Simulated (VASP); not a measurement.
# B4W8C (a cell with a defect) in VASP: further runs, part 2 of 2

VASP 6.6.1.

**3. Single point, LDA**

INCAR reads:

```
SYSTEM = B4W8C
PREC = Accurate
ENCUT = 520
EDIFF = 1E-6
ISMEAR = -1
SIGMA = 0.15
LREAL = .False.
LASPH = .True.
NELM = 120
ALGO = Normal
ISIF = 2
LWAVE = .False.
LCHARG = .False.
NBANDS = 76
GGA_COMPAT = .False.
```

KPOINTS reads:

```
regular mesh
0
Gamma
  2 2 2
  0 0 0
```

POSCAR reads:

```
B4W8C
1.0
    5.5671680000      0.0000000000      0.0000000000
    0.0000000000      5.5671680000      0.0000000000
    0.0000000000      0.0000000000      4.7658790000
B W C
4 8 1
Direct
   -0.0093764011      0.0172798809      0.2579796927
   -0.0782085254      0.0616830676      0.6729713448
    0.5025715049      0.4715683091      0.7051794643
    0.4545578650      0.4774061067      0.3250607076
    0.2823158920      0.1594886305      0.5136303293
    0.8211895168      0.3431547243      0.4854298651
    0.1940483923      0.2805555715      0.0098198045
    0.6264046639      0.1970481221     -0.0179610099
    0.8452412429      0.6514982124      0.0158627611
    0.3761337901      0.8117771908      0.0233115444
    0.6129867107      0.8299911194      0.5221282370
    0.1685417074      0.6611260878      0.5388722626
    0.0846570465      0.9150613023      0.8329418351
```

Potentials or basis: VASP PAW LDA potentials, release 64 (B, W_sv, C).

Started as:

```
$ cat potpaw_LDA.64/B/POTCAR potpaw_LDA.64/W_sv/POTCAR potpaw_LDA.64/C/POTCAR > POTCAR
$ mpirun -np 1 vasp_std > vasp.out
```

OUTCAR:

```text
SYSTEM = B4W8C
   PREC = Accurate
   ENCUT = 520
   EDIFF = 1E-6
   ISMEAR = -1
   LREAL = .False.
   LASPH = .True.
   NELM = 120
   ISIF = 2

 ion  position               nearest neighbor table
   1  0.991  0.017  0.258-   2 2.03   5 2.18   7 2.20   6 2.31   9 2.48  12 2.59   8 2.62  11 2.66
                            10 2.68
   2  0.922  0.062  0.673-  13 1.44   6 1.89   1 2.03   5 2.21  11 2.27   8 2.33   7 2.52  12 2.70

   3  0.503  0.472  0.705-   4 1.83   8 2.13   6 2.18  11 2.26  12 2.28   5 2.31   7 2.49  10 2.53
                             9 2.61
   4  0.455  0.477  0.325-   3 1.83  12 2.15   5 2.20   6 2.30  11 2.35   7 2.36  10 2.39   8 2.45
                             9 2.80
   5  0.282  0.159  0.514-   1 2.18   4 2.20   2 2.21   3 2.31  13 2.32   7 2.51   7 2.54  11 2.60
                             6 2.77  12 2.85  12 2.87   8 2.95  10 3.08  10 3.15   6 3.17   8 3.18
   6  0.821  0.343  0.485-   2 1.89   3 2.18   4 2.30   1 2.31  12 2.63   8 2.73   8 2.76   5 2.77
                             9 2.82  11 2.95   9 3.06  11 3.09   7 3.09   5 3.17   7 3.27
   7  0.194  0.281  0.010-   1 2.20  13 2.29   4 2.36   8 2.46   3 2.49   5 2.51   2 2.52   5 2.54
                            10 2.80   9 2.83  12 3.09   6 3.09  10 3.13   8 3.20   6 3.27  12 3.30
[... 844 lines left out ...]
  --------------------------------------------------------------------------------------
  -------------------------------------------------------------------------------------
  Total       27.3428046     17.3426989     13.9190833     -6.7144169     -7.3849049      4.6249741
  in kB      296.5800783    188.1116101    150.9765683    -72.8294820    -80.1020853     50.1658553
  external PRESSURE =     211.8894189 kB  Pullay stress =       0.0000000 kB

 VOLUME and BASIS-vectors are now :
 -----------------------------------------------------------------------------
  energy-cutoff  :      520.00
  volume of cell :      147.71
      direct lattice vectors                 reciprocal lattice vectors
     5.567168000  0.000000000  0.000000000     0.179624542  0.000000000  0.000000000
     0.000000000  5.567168000  0.000000000     0.000000000  0.179624542  0.000000000
     0.000000000  0.000000000  4.765879000     0.000000000  0.000000000  0.209824882

 POSITION                                       TOTAL-FORCE (eV/Angst)
 -----------------------------------------------------------------------------------
      5.51497      0.09620      1.22950        -1.940506     -2.336808      0.919078
      5.13177      0.34340      3.20730        -0.322612     -3.101064      1.011020
      2.79790      2.62530      3.36080        -1.011593      1.735404     -0.126274
      2.53060      2.65780      1.54920         1.939552      0.249202     -0.993255
      1.57170      0.88790      2.44790         2.690502     -1.282131     -0.365164
      4.57170      1.91040      2.31350        -1.602693      4.124541     -2.313266
      1.08030      1.56190      0.04680        -3.752868      3.242276     -0.347056
      3.48730      1.09700      4.68028         3.550467     -1.827870      2.123008
      4.70560      3.62700      0.07560        -0.488575      1.482796      0.324881
      2.09400      4.51930      0.11110         0.139487     -2.733820      1.516322
      3.41260      4.62070      2.48840         3.363246      0.066702     -1.302462
      0.93830      3.68060      2.56820        -3.101207     -0.263711     -2.226129
      0.47130      5.09430      3.96970         0.536800      0.644483      1.779296
 -----------------------------------------------------------------------------------
    total drift:                                0.000080     -0.000589     -0.000680

  FREE ENERGIE OF THE ION-ELECTRON SYSTEM (eV)
  ---------------------------------------------------
  free  energy   TOTEN  =      -149.9385828246 eV

  energy  without entropy=     -149.5192630199  energy(sigma->0) =     -149.72892292
```

OSZICAR:

```text
N       E                     dE             d eps       ncg     rms          rms(c)
DAV:   1     0.178246305904E+04    0.17825E+04   -0.71494E+04  1216   0.196E+03
DAV:   2    -0.103752821875E+02   -0.17928E+04   -0.17448E+04  1216   0.641E+02
DAV:   3    -0.157570752322E+03   -0.14720E+03   -0.13843E+03  1400   0.164E+02
DAV:   4    -0.164746230368E+03   -0.71755E+01   -0.68838E+01  1472   0.303E+01
DAV:   5    -0.164932693790E+03   -0.18646E+00   -0.18473E+00  1464   0.472E+00    0.823E+01
DAV:   6    -0.151063903522E+03    0.13869E+02   -0.74496E+01  1444   0.340E+01    0.307E+01
DAV:   7    -0.151327407196E+03   -0.26350E+00   -0.20092E+01  1496   0.230E+01    0.115E+01
DAV:   8    -0.150033106600E+03    0.12943E+01   -0.63193E+00  1512   0.127E+01    0.533E+00
DAV:   9    -0.149955507194E+03    0.77599E-01   -0.86338E-01  1520   0.496E+00    0.147E+00
DAV:  10    -0.149943074899E+03    0.12432E-01   -0.10677E-01  1544   0.241E+00    0.521E-01
DAV:  11    -0.149939371080E+03    0.37038E-02   -0.27654E-02  1528   0.118E+00    0.264E-01
DAV:  12    -0.149938697715E+03    0.67337E-03   -0.35636E-03  1480   0.418E-01    0.132E-01
DAV:  13    -0.149938606622E+03    0.91093E-04   -0.77445E-04  1544   0.208E-01    0.621E-02
DAV:  14    -0.149938584865E+03    0.21757E-04   -0.13364E-04  1528   0.919E-02    0.242E-02
DAV:  15    -0.149938583506E+03    0.13593E-05   -0.33118E-05  1520   0.405E-02    0.125E-02
DAV:  16    -0.149938582825E+03    0.68124E-06   -0.69202E-06  1296   0.200E-02
   1 F= -.14993858E+03 E0= -.14972892E+03  d E =-.419320E+00
```

stdout:

```text
POSCAR found type information on POSCAR B W C
 POSCAR found :  3 types and      13 ions
 scaLAPACK will be used
 LDA part: xc-table for (Slater(with rela. corr.)+CA(PZ))
 , standard interpolation
 POSCAR, INCAR and KPOINTS ok, starting setup
 FFT: planning ... GRIDC
 FFT: planning ... GRID_SOFT
 FFT: planning ... GRID
 WAVECAR not read
 entering main loop
```

Wall time 2 min (1 thread of Intel Xeon 8481C, shared host); peak memory 0.24 GiB.

Results:

* Free energy: -149.9386 eV
* Pressure: 21.2 GPa
* Largest force: 4.993 eV/Å
* Band gap on the k mesh: zero (bands 64 and 65 overlap by 0.15 eV)

Forces in eV/Å, atoms in the order of the input:
```
B   -1.941 -2.337  0.919
B   -0.323 -3.101  1.011
B   -1.012  1.735 -0.126
B    1.940  0.249 -0.993
W    2.691 -1.282 -0.365
W   -1.603  4.125 -2.313
W   -3.753  3.242 -0.347
W    3.550 -1.828  2.123
W   -0.489  1.483  0.325
W    0.139 -2.734  1.516
W    3.363  0.067 -1.302
W   -3.101 -0.264 -2.226
C    0.537  0.644  1.779
```

Levels at points of the mesh, in eV from the Fermi level:
| k point | band 60 | band 61 | band 62 | band 63 | band 64 | band 65 | band 66 | band 67 | band 68 | band 69 |
| --- | --- | --- | --- | --- | --- | --- | --- | --- | --- | --- |
| (0.00, 0.00, 0.00) | -1.69 | -1.18 | -0.98 | -0.60 | -0.30 | 0.11 | 0.56 | 0.62 | 0.91 | 1.06 |
| (0.50, 0.00, 0.00) | -1.52 | -0.96 | -0.67 | -0.56 | -0.07 | 0.17 | 0.38 | 0.63 | 0.82 | 0.94 |
| (0.00, 0.50, 0.00) | -1.36 | -1.13 | -0.99 | -0.57 | -0.45 | 0.36 | 0.81 | 1.12 | 1.41 | 1.50 |
| (0.50, 0.50, 0.00) | -1.40 | -1.19 | -0.85 | -0.46 | -0.08 | 0.25 | 0.45 | 0.65 | 1.00 | 1.41 |
| (0.00, 0.00, 0.50) | -1.43 | -1.22 | -0.92 | -0.59 | -0.18 | -0.15 | 0.03 | 0.39 | 0.49 | 1.41 |
| (0.50, 0.00, 0.50) | -1.78 | -1.28 | -0.70 | -0.37 | 0.01 | 0.32 | 0.60 | 1.06 | 1.36 | 1.45 |
| (0.00, 0.50, 0.50) | -1.32 | -1.19 | -0.78 | -0.50 | -0.07 | 0.58 | 0.90 | 1.16 | 1.45 | 1.52 |
| (0.50, 0.50, 0.50) | -2.03 | -1.62 | -1.03 | -0.64 | -0.17 | 0.29 | 0.77 | 0.85 | 1.17 | 1.58 |

Caveat: the k points lie up to 0.66 Å⁻¹ apart; the atoms stand as in a frame of molecular dynamics; spin-orbit coupling is left out, which moves the levels of the heavy elements.

**4. Single point, LDA**

INCAR reads:

```
SYSTEM = B4W8C
ALGO     = Normal         ! electronic algorithm
EDIFF    = 1E-6           ! SCF threshold, eV
ENCUT    = 520            ! plane-wave cutoff, eV
GGA_COMPAT= .False.      
ISIF     = 2              ! what is computed and relaxed
ISMEAR   = -1             ! smearing method
LASPH    = .True.         ! aspherical terms in the spheres
LCHARG   = .False.        ! write CHGCAR
LREAL    = .False.        ! projectors in reciprocal space
LWAVE    = .False.        ! write WAVECAR
NBANDS   = 76             ! bands
NELM     = 120            ! most SCF steps
PREC     = Accurate       ! precision mode
SIGMA    = 0.15           ! smearing width, eV
```

KPOINTS reads:

```
k-points
0
Gamma
  2 2 2
  0 0 0
```

POSCAR reads:

```
B4W8C
1.0
    5.5671680000      0.0000000000      0.0000000000
    0.0000000000      5.5671680000      0.0000000000
    0.0000000000      0.0000000000      4.7658790000
B W C
4 8 1
Direct
    0.0169924816      0.0316318818      0.2982660701
   -0.0648624220      0.0134538782      0.6894845631
    0.4779988676      0.4656766241      0.7088723822
    0.4690715279      0.4565157725      0.3226896864
    0.3271322152      0.1452982917      0.5718147691
    0.7918747916      0.3382509743      0.5160852804
    0.1604047156      0.3573271006      0.0615416380
    0.6667842609      0.1680387587      0.0258294430
    0.8512227402      0.6854652132     -0.0320402595
    0.3808219906      0.7742176992      0.0012379668
    0.6215727637      0.8039814857      0.4589080000
    0.1209950912      0.6589346684      0.4808347002
    0.1506511030      1.0180041271      0.8860065478
```

Started as:

```
$ cat potpaw_LDA.64/B/POTCAR potpaw_LDA.64/W_sv/POTCAR potpaw_LDA.64/C/POTCAR > POTCAR
$ mpirun -np 1 vasp_std > vasp.out
```

Wall time 2.1 min (1 thread of Intel Xeon 8481C, shared host); peak memory 0.24 GiB.

The run converged. Its results:

```yaml
Free_energy: -150.6203 eV
Pressure: 19.1 GPa
Largest_force: 4.414 eV/Å
Band_gap_on_the_k_mesh: zero (bands 64 and 65 overlap by 0.18 eV)
```

Forces on the atoms (eV/Å):
```
B   -1.564 -1.192  0.015
B   -0.431 -0.879 -0.915
B   -0.847  2.599  1.599
B   -0.519  0.436 -0.290
W   -1.837 -1.016 -3.883
W    3.630 -1.295 -0.983
W    0.343 -1.753 -1.354
W   -0.313  0.565 -0.410
W    0.515  1.739  0.054
W   -0.716 -0.067 -0.077
W    2.379  1.149  2.473
W    1.780  1.055  1.421
C   -2.420 -1.341  2.351
```

Stress tensor (GPa, compression positive):
```
22.12 -3.99  2.67
-3.99 20.98  1.97
 2.67  1.97 14.24
```

Levels at points of the mesh, in eV from the Fermi level:
| k point | band 60 | band 61 | band 62 | band 63 | band 64 | band 65 | band 66 | band 67 | band 68 | band 69 |
| --- | --- | --- | --- | --- | --- | --- | --- | --- | --- | --- |
| (0.00, 0.00, 0.00) | -1.32 | -0.98 | -0.80 | -0.52 | -0.36 | -0.06 | 0.19 | 0.44 | 0.82 | 1.03 |
| (0.50, 0.00, 0.00) | -1.49 | -0.64 | -0.55 | -0.41 | -0.20 | 0.11 | 0.68 | 1.14 | 1.32 | 1.48 |
| (0.00, 0.50, 0.00) | -1.27 | -0.99 | -0.80 | -0.56 | -0.27 | 0.33 | 0.63 | 1.12 | 1.34 | 1.76 |
| (0.50, 0.50, 0.00) | -1.05 | -0.99 | -0.71 | -0.39 | 0.12 | 0.28 | 0.54 | 0.82 | 1.47 | 1.54 |
| (0.00, 0.00, 0.50) | -1.50 | -1.37 | -0.75 | -0.53 | -0.43 | 0.01 | 0.39 | 0.67 | 1.08 | 1.25 |
| (0.50, 0.00, 0.50) | -1.32 | -1.21 | -1.08 | -0.71 | -0.37 | 0.45 | 0.59 | 1.23 | 1.68 | 1.84 |
| (0.00, 0.50, 0.50) | -1.19 | -0.88 | -0.43 | -0.30 | 0.04 | 0.41 | 0.76 | 0.99 | 1.46 | 1.55 |
| (0.50, 0.50, 0.50) | -1.86 | -1.57 | -1.23 | -0.83 | -0.37 | 0.26 | 0.65 | 0.91 | 1.44 | 1.73 |

Caveat: the k points lie up to 0.66 Å⁻¹ apart; the atoms stand as in a frame of molecular dynamics; spin-orbit coupling is left out, which moves the levels of the heavy elements.

**5. Overview**

| cell | gap on the mesh (eV) | pressure (GPa) | largest force (eV/Å) |
| --- | --- | --- | --- |
| as given, atomic positions A | none | 20.0 | 6.89 |
| as given, atomic positions B | none | 21.2 | 4.99 |
| as given, atomic positions C | none | 19.1 | 4.41 |

Alike in all rows: task single point; level LDA; potentials or basis VASP PAW LDA potentials, release 64 (B, W_sv, C); no spin polarisation; k mesh 2 × 2 × 2; cutoff (eV) 520; smearing fermi-dirac 0.15 eV.

Caveats: all runs use coarse meshes; the atoms stand as in a frame of molecular dynamics; spin-orbit coupling is left out, which moves the levels of the heavy elements.

Total energies depend on the potentials used, so only differences within one code and one set of settings carry meaning.
